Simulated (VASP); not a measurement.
# C (P-1) in VASP: single point with PBE

Aim: the single point of C with PBE.

Everything below comes from runs of VASP 6.6.1. Logs are shortened: lines on timing, memory, paths and dates and some standing lists are left out, and cuts for length are marked.

## (1) The cell of the first run

The typed cell holds 12 atoms: a = 2.521 Å, b = 2.481 Å, c = 12.433 Å, α = 89.21°, β = 87.88°, γ = 118.40°.

## (2) Single point, PBE

Contents of INCAR:

```
PREC = Accurate
ENCUT = 520
EDIFF = 1E-6
ISMEAR = 0
SIGMA = 0.05
LREAL = False
LASPH = True
NELM = 60
ALGO = Normal
ISIF = 2
LWAVE = False
LCHARG = False
GGA = PE
NBANDS = 36
```

Contents of KPOINTS:

```
regular mesh
0
Gamma
  12 12 2
```

Contents of POSCAR:

```
C
1.0
    2.5205457478      0.0462520145      0.0462520145
   -1.2202174544      2.1597306418      0.0169294123
    0.2280742143      0.2280742143     12.4291124965
C
12
Direct
    0.0000000000      0.0000000000      0.1868593266
    0.0000000000      0.0000000000      0.6868593266
    0.0000000000      0.0000000000      0.3131406734
    0.0000000000      0.0000000000      0.8131406734
    0.3333333333      0.6666666667      0.5207665411
    0.6666666667      0.3333333333      0.0207665411
    0.3333333333      0.6666666667      0.9792334589
    0.6666666667      0.3333333333      0.4792334589
    0.3333333333      0.6666666667      0.6450950823
    0.6666666667      0.3333333333      0.1450950823
    0.3333333333      0.6666666667      0.8549049177
    0.6666666667      0.3333333333      0.3549049177
```

Potentials or basis: VASP PAW PBE potentials, release 64 (C).

Run with:

```bash
$ cat potpaw_PBE.64/C/POTCAR > POTCAR
$ mpirun -np 1 vasp_std > vasp.out
```

OUTCAR:

```text
PREC = Accurate
   ENCUT = 520
   EDIFF = 1E-6
   ISMEAR = 0
   LREAL = False
   LASPH = True
   NELM = 60
   ISIF = 2
   GGA = PE

 ion  position               nearest neighbor table
   1  0.000  0.000  0.187-  10 1.53  10 1.54  10 1.56   3 1.57
   2  0.000  0.000  0.687-   9 1.52   9 1.53   4 1.57   9 1.59
   3  0.000  0.000  0.313-  12 1.52  12 1.53   1 1.57  12 1.59
   4  0.000  0.000  0.813-  11 1.53  11 1.54  11 1.56   2 1.57
   5  0.333  0.667  0.521-   8 1.52   8 1.53   9 1.55   8 1.59
   6  0.667  0.333  0.021-   7 1.53   7 1.54  10 1.55   7 1.56
   7  0.333  0.667  0.979-   6 1.53   6 1.54  11 1.55   6 1.56
   8  0.667  0.333  0.479-   5 1.52   5 1.53  12 1.55   5 1.59
   9  0.333  0.667  0.645-   2 1.52   2 1.53   5 1.55   2 1.59
  10  0.667  0.333  0.145-   1 1.53   1 1.54   6 1.55   1 1.56
  11  0.333  0.667  0.855-   4 1.53   4 1.54   7 1.55   4 1.56
  12  0.667  0.333  0.355-   3 1.52   3 1.53   8 1.55   3 1.59

  LATTYP: Found a triclinic cell.
 ALAT       =     4.3671830846
 B/A-ratio  =     0.5680219607
 C/A-ratio  =     2.8469832185
 COS(alpha) =     0.0137697371
 COS(beta)  =     0.0370117971
 COS(gamma) =     0.8614378463

  Lattice vectors:

 A1 = (   0.0801108390,   4.3657132981,   0.0801108391)
 A2 = (  -1.2202174544,   2.1597306418,   0.0169294123)
 A3 = (   0.2280742143,   0.2280742143,  12.4291124965)

Analysis of symmetry for initial positions (statically):
=====================================================================
 Subroutine PRICEL returns:
 Original cell was already a primitive cell.

 Routine SETGRP: Setting up the symmetry group for a
 triclinic supercell.

 Subroutine GETGRP returns: Found  2 space group operations
 (whereof  2 operations were pure point group operations)
 out of a pool of  2 trial point group operations.

The static configuration has the point symmetry S_2 .

Analysis of symmetry for dynamics (positions and initial velocities):
=====================================================================
 Subroutine PRICEL returns:
 Original cell was already a primitive cell.

 Routine SETGRP: Setting up the symmetry group for a
 triclinic supercell.

 Subroutine GETGRP returns: Found  2 space group operations
 (whereof  2 operations were pure point group operations)
 out of a pool of  2 trial point group operations.

The dynamic configuration has the point symmetry S_2 .

 Subroutine INISYM returns: Found  2 space group operations
 (whereof  2 operations are pure point group operations),
 and found     1 'primitive' translations

----------------------------------------------------------------------------------------

                                     Primitive cell

  volume of cell :      68.3166

  direct lattice vectors                    reciprocal lattice vectors
     2.520545748  0.046252015  0.046252015     0.392871818  0.222055505 -0.011283916
    -1.220217454  2.159730642  0.016929412    -0.008260400  0.458418444 -0.008260400
     0.228074214  0.228074214 12.429112497    -0.001450729 -0.001450729  0.080509509

  length of vectors
     2.521394329  2.480655898 12.433296954     0.451424677  0.458567266  0.080535646

  position of ions in fractional coordinates (direct lattice)
     0.000000000  0.000000000  0.186859327
     0.000000000  0.000000000  0.686859327
     0.000000000  0.000000000  0.313140673
     0.000000000  0.000000000  0.813140673
     0.333333333  0.666666667  0.520766541
     0.666666667  0.333333333  0.020766541
     0.333333333  0.666666667  0.979233459
     0.666666667  0.333333333  0.479233459
     0.333333333  0.666666667  0.645095082
     0.666666667  0.333333333  0.145095082
     0.333333333  0.666666667  0.854904918
     0.666666667  0.333333333  0.354904918

  ion indices of the primitive-cell ions
   primitive index   ion index
                 1           1
                 2           2
                 3           3
                 4           4
                 5           5
                 6           6
                 7           7
                 8           8
                 9           9
                10          10
                11          11
                12          12

----------------------------------------------------------------------------------------

 KPOINTS: regular mesh

Automatic generation of k-mesh.
 Grid dimensions read from file:
 generate k-points for:   12   12    2

 Generating k-lattice:

  Cartesian coordinates                     Fractional coordinates (reciprocal lattice)
     0.032739318  0.018504625 -0.000940326     0.083333333  0.000000000  0.000000000
    -0.000688367  0.038201537 -0.000688367    -0.000000000  0.083333333  0.000000000
    -0.000725364 -0.000725364  0.040254755    -0.000000000  0.000000000  0.500000000

  Length of vectors
     0.037618723  0.038213939  0.040267823

  Shift w.r.t. Gamma in fractional coordinates (k-lattice)
     0.000000000  0.000000000  0.000000000

 Subroutine IBZKPT returns following result:
 ===========================================

 Found    148 irreducible k-points:

 Following reciprocal coordinates:
            Coordinates               Weight
  0.000000  0.000000  0.000000      1.000000
  0.083333 -0.000000 -0.000000      2.000000
  0.166667  0.000000  0.000000      2.000000
  0.250000 -0.000000 -0.000000      2.000000
  0.333333  0.000000 -0.000000      2.000000
  0.416667 -0.000000  0.000000      2.000000
[... 16 lines left out ...]
  0.250000  0.166667 -0.000000      2.000000
  0.333333  0.166667 -0.000000      2.000000
 [... further k-points ...]
   k-points           NKPTS =    148   k-points in BZ     NKDIM =    148   number of bands    NBANDS=     36
   number of dos      NEDOS =    301   number of ions     NIONS =     12
   total plane-waves  NPLWV =  34560
   dimension x,y,z NGX =    20 NGY =   18 NGZ =   96
   dimension x,y,z NGXF=    40 NGYF=   36 NGZF=  192
   ions per type =              12
   NGX,Y,Z   is equivalent  to a cutoff of  13.19, 12.06, 12.84 a.u.
   NGXF,Y,Z  is equivalent  to a cutoff of  26.37, 24.13, 25.67 a.u.
 SYSTEM =  unknown system
   PREC   = accura    normal or accurate (medium, high low for compatibility)
   ISTART =      0    job   : 0-new  1-cont  2-samecut
   ICHARG =      2    charge: 1-file 2-atom 10-const
   ISPIN  =      1    spin polarized calculation?
   LNONCOLLINEAR =      F non collinear calculations
   LSORBIT =      F    spin-orbit coupling
   LASPH  =      T    aspherical Exc in radial PAW
   ENCUT  =  520.0 eV  38.22 Ry    6.18 a.u.   4.69  4.61 23.12*2*pi/ulx,y,z
   NELM   =     60;   NELMIN=  2; NELMDL= -5     # of ELM steps
   EDIFF  = 0.1E-05   stopping-criterion for ELM
   LREAL  =      F    real-space projection
   EDIFFG = 0.1E-04   stopping-criterion for IOM
   NSW    =      0    number of steps for IOM
   IBRION =     -1    ionic relax: 0-MD 1-quasi-New 2-CG
   NFREE  =      0    steps in history (QN), initial steepest desc. (CG)
   ISIF   =      2    stress and relaxation
   ISYM   =      2    0-nonsym 1-usesym 2-fastsym
   POTIM  = 0.5000    time-step for ionic-motion
   TEBEG  =    0.0;   TEEND  =   0.0 temperature during run
   PSTRESS=    0.0 pullay stress
   NELECT =      48.0000    total number of electrons
   NUPDOWN=      -1.0000    fix difference up-down
   EMIN   =  10.00;   EMAX   =-10.00  energy-range for DOS
   EFERMI =   0.00;   METHOD = LEGACY
   ISMEAR =     0;   SIGMA  =   0.05  broadening in eV -4-tet -1-fermi 0-gaus
   EFERMI_NEDOS =   21; number of points for ismear=-14 and -15
   IALGO  =     38    algorithm
   IMIX   =      4    mixing-type and parameters
     AMIX     =   0.40;   BMIX     =  1.00
     AMIX_MAG =   1.60;   BMIX_MAG =  1.00
  volume/ion in A,a.u.               =       5.69        38.42
  Fermi-wavevector in a.u.,A,eV,Ry     =   1.455391  2.750291 28.819371  2.118164
  Thomas-Fermi vector in A             =   2.572431
   LORBIT       =      0    0 simple, 1 ext, 2 COOP (PROOUT), +10 PAW based schemes
   GGA     = PE    functional components
   LHFCALC =     F    Hartree Fock is set to
   AEXX    =    0.0000 exact exchange contribution
   IVDW    =     0    specifies the selected vdW correction
   LEPSILON=     F    determine dielectric tensor
   LRPA    =     F    only Hartree local field effects (RPA)
 non-spin polarized calculation
 Gauss-broadening in eV      SIGMA  =   0.05
  energy-cutoff  :      520.00
  volume of cell :       68.32
 maximum number of plane-waves:      1864
   NGX =  9   NGY =  9   NGZ = 47

 number of electron      47.9999995 magnetization

 Free energy of the ion-electron system (eV)
  ---------------------------------------------------
  ext. energy  EPLUGINS =         0.00000000
  ---------------------------------------------------
  free energy    TOTEN  =      -108.61666951 eV

  energy without entropy =     -108.61666951  energy(sigma->0) =     -108.61666951

 E-fermi :  10.2100     XC(G=0): -13.2331

 val. band max:        9.9248865426   @ k =   0.0000   0.0000   0.0000
 cond. band min:      13.7201891635   @ k =  -0.4167   0.4167   0.0000
 fundamental gap:      3.7953026209
 Fermi energy:        10.2099820181

 k-point     1 :       0.0000    0.0000    0.0000
  band No.  band energies     occupation
      1     -11.7648      2.00000
      2     -11.0432      2.00000
      3     -10.9655      2.00000
      4      -8.8074      2.00000
      5      -8.7453      2.00000
      6      -6.0702      2.00000
[... 28 lines left out ...]
     35      17.7899      0.00000
     36      17.8634      0.00000
[... 866 lines left out ...]
      6      -2.9229      2.00000
[... 28 lines left out ...]
     35      20.5403      0.00000
     36      20.5892      0.00000

 [... further k-points ...]

------------------------ aborting loop because EDIFF is reached ----------------------------------------

  FORCE on cell =-STRESS in cart. coord.  units (eV):
  Direction    XX          YY          ZZ          XY          YZ          ZX
  --------------------------------------------------------------------------------------
  -------------------------------------------------------------------------------------
  Total        0.7446863      0.8940079      0.6943658     -8.3762667     -7.5481215     -7.5603657
  in kB       17.4645574     20.9664830     16.2844291   -196.4421681   -177.0203138   -177.3074682
  external PRESSURE =      18.2384899 kB  Pullay stress =       0.0000000 kB

 VOLUME and BASIS-vectors are now :
 -----------------------------------------------------------------------------
  energy-cutoff  :      520.00
  volume of cell :       68.32
      direct lattice vectors                 reciprocal lattice vectors
     2.520545748  0.046252015  0.046252015     0.392871818  0.222055505 -0.011283916
    -1.220217454  2.159730642  0.016929412    -0.008260400  0.458418444 -0.008260400
     0.228074214  0.228074214 12.429112497    -0.001450729 -0.001450729  0.080509509

 POSITION                                       TOTAL-FORCE (eV/Angst)
 -----------------------------------------------------------------------------------
      0.04262      0.04262      2.32250        -0.019224     -0.120358      0.012228
      0.15665      0.15665      8.53705        -0.169953     -0.060167      0.090819
      0.07142      0.07142      3.89206         0.169953      0.060167     -0.090819
      0.18546      0.18546     10.10662         0.019224      0.120358     -0.012228
      0.14548      1.57401      6.49937        -0.124430     -0.010806      0.076414
      1.27836      0.75548      0.29459         0.034053     -0.070827      0.013595
      0.25004      1.67858     12.19771        -0.034053      0.070827     -0.013595
      1.38293      0.86005      5.99292         0.124430      0.010806     -0.076414
      0.17383      1.60237      8.04466         0.115604      0.012460     -0.067690
      1.30672      0.78384      1.83988        -0.024323      0.069828     -0.005795
      0.22169      1.65022     10.65241         0.024323     -0.069828      0.005795
      1.35457      0.83169      4.44763        -0.115604     -0.012460      0.067690
 -----------------------------------------------------------------------------------
    total drift:                               -0.000000      0.000000      0.000000

  FREE ENERGIE OF THE ION-ELECTRON SYSTEM (eV)
  ---------------------------------------------------
  free  energy   TOTEN  =      -108.6166695098 eV

  energy  without entropy=     -108.6166695098  energy(sigma->0) =     -108.61666951
```

Wall time 4 min (1 thread of Intel Xeon Platinum 8488C (Sapphire Rapids), shared host); peak memory 0.33 GiB.

Results:

```yaml
Free_energy: -108.6167 eV
Pressure: 1.8 GPa
Largest_force: 0.202 eV/Å
Band_gap_on_the_k_mesh: 3.80 eV (least direct gap 4.69 eV)
```

Forces on the atoms (eV/Å):
```
C   -0.019 -0.120  0.012
C   -0.170 -0.060  0.091
C    0.170  0.060 -0.091
C    0.019  0.120 -0.012
C   -0.124 -0.011  0.076
C    0.034 -0.071  0.014
C   -0.034  0.071 -0.014
C    0.124  0.011 -0.076
C    0.116  0.012 -0.068
C   -0.024  0.070 -0.006
C    0.024 -0.070  0.006
C   -0.116 -0.012  0.068
```

Stress tensor (GPa, compression positive):
```
  1.75 -19.64 -17.73
-19.64   2.10 -17.70
-17.73 -17.70   1.63
```

Levels at points of the mesh, in eV from the valence-band top:
| k point | band 21 | band 22 | band 23 | band 24 | band 25 | band 26 | band 27 | band 28 |
| --- | --- | --- | --- | --- | --- | --- | --- | --- |
| (0.00, 0.00, 0.00) | -0.97 | -0.47 | -0.04 | 0.00 | 4.69 | 5.30 | 5.32 | 5.80 |
| (0.50, 0.00, 0.00) | -3.87 | -3.86 | -3.43 | -2.71 | 4.71 | 5.08 | 5.72 | 5.73 |
| (0.00, 0.50, 0.00) | -4.26 | -4.19 | -3.58 | -2.97 | 4.46 | 4.98 | 5.13 | 5.19 |
| (0.50, 0.50, 0.00) | -4.55 | -4.40 | -3.87 | -3.25 | 3.83 | 4.48 | 4.54 | 5.51 |
| (0.00, 0.00, 0.50) | -0.62 | -0.53 | -0.41 | -0.24 | 4.88 | 5.29 | 5.55 | 5.89 |
| (0.50, 0.00, 0.50) | -4.38 | -3.44 | -3.09 | -2.97 | 4.59 | 5.19 | 5.35 | 6.32 |
| (0.00, 0.50, 0.50) | -4.24 | -3.79 | -3.34 | -3.18 | 4.58 | 4.68 | 4.99 | 5.84 |
| (0.50, 0.50, 0.50) | -4.08 | -4.06 | -3.68 | -3.48 | 3.99 | 4.02 | 5.31 | 5.34 |

A k mesh can miss the band edges.
